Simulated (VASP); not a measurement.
A run of VASP 6.6.1:

File INCAR:

```
ALGO     = Normal         # electronic algorithm
DIPOL    = 0.5 0.5 0.472
EDIFF    = 1E-6           # SCF threshold, eV
ENCUT    = 400            # plane-wave cutoff, eV
GGA      = PE             # functional
GGA_COMPAT= F            
IDIPOL   = 3            
ISIF     = 2              # what is computed and relaxed
ISMEAR   = 0              # smearing method
IVDW     = 12             # dispersion correction
LASPH    = T              # aspherical terms in the spheres
LCHARG   = F              # write CHGCAR
LDIPOL   = T            
LREAL    = F              # projectors in reciprocal space
LWAVE    = F              # write WAVECAR
NBANDS   = 19             # bands
NELM     = 120            # most SCF steps
NELMDL   = -8           
PREC     = Accurate       # precision mode
SIGMA    = 0.02           # smearing width, eV
```

File KPOINTS:

```
k-points
0
Gamma
  9 9 1
```

POSCAR

```
AlPCl2
1.0
    3.8250000000      0.0000000000      0.0000000000
   -1.9125000000      3.3125471695      0.0000000000
    0.0000000000      0.0000000000     33.9600000000
Al P Cl
1 1 2
Direct
    0.3333333333      0.6666666667      0.4832838417
    0.6666666667      0.3333333333      0.4606814203
    0.3333333333      0.6666666667      0.5450521022
    0.6666666667      0.3333333333      0.3996751882
```

Potentials or basis: VASP PAW PBE potentials, release 64 (Al, P, Cl).

The run is started by

```bash
$ cat potpaw_PBE.64/Al/POTCAR potpaw_PBE.64/P/POTCAR potpaw_PBE.64/Cl/POTCAR > POTCAR
$ mpirun -np 1 vasp_std > vasp.out
```

Hardware: 1 thread of Intel Xeon 8481C, on a shared host.

Q: Estimate the wall time of this run.

A: Wall time 2.7 min on 1 thread of Intel Xeon 8481C, on a shared host, peak memory 0.46 GiB. Counts: scf iterations 26, k points 12.
